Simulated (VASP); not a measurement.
Here is a VASP 6.6.1 calculation.

Contents of INCAR:

```
SYSTEM = Mg4H
PREC = Accurate
ENCUT = 520
EDIFF = 1E-6
ISMEAR = 0
SIGMA = 0.1
LREAL = .False.
LASPH = .True.
NELM = 80
ALGO = Normal
ISIF = 2
LWAVE = .False.
LCHARG = .True.
LDIPOL = .True.
IDIPOL = 3
DIPOL = 0.5 0.5 0.330
GGA = PS
LELF = .True.
LVHAR = .True.
LVACPOTAV = .True.
NBANDS = 12
```

Contents of KPOINTS:

```
Automatic mesh
0
Gamma
  8 5 1
  0 0 0
```

The input POSCAR:

```
Mg4H
1.0
    3.1881999939      0.0000000000      0.0000000000
    0.0000000000      5.1084658709      0.0000000000
    0.0000000000      0.0000000000     19.1358427726
Mg H
4 1
Direct
    0.0000000000      0.7500000000      0.2090318178
    0.5000000000      0.2500000000      0.2571276385
    0.5000000000      0.7500000000      0.3576109084
    0.0000000000      0.2500000000      0.3990335238
    0.1250000000      0.6250000000      0.4251456506
```

Potentials or basis: VASP PAW PBE potentials, release 64 (Mg, H).

Command:

```console
$ cat potpaw_PBE.64/Mg/POTCAR potpaw_PBE.64/H/POTCAR > POTCAR
$ mpirun -np 1 vasp_std > vasp.out
```

Predict the band gap on the k mesh.

zero (an odd number of electrons rules out a gap without spin polarisation).

Estimate the largest force.

0.479 eV/Å.

Forces in eV/Å, atoms in the order of the input:
```
Mg  -0.002 -0.082  0.197
Mg   0.049  0.015 -0.066
Mg   0.260  0.061 -0.089
Mg   0.141  0.178 -0.032
H   -0.447 -0.172 -0.009
```

Caveat: the PAW data sets were made with another functional, which shifts forces and pressure a little.

Time and hardware: the PBEsol single point behind this (5 atoms in its input) took 97 s of wall time on one MPI rank of Intel Xeon 8481C. The host was shared with other jobs.
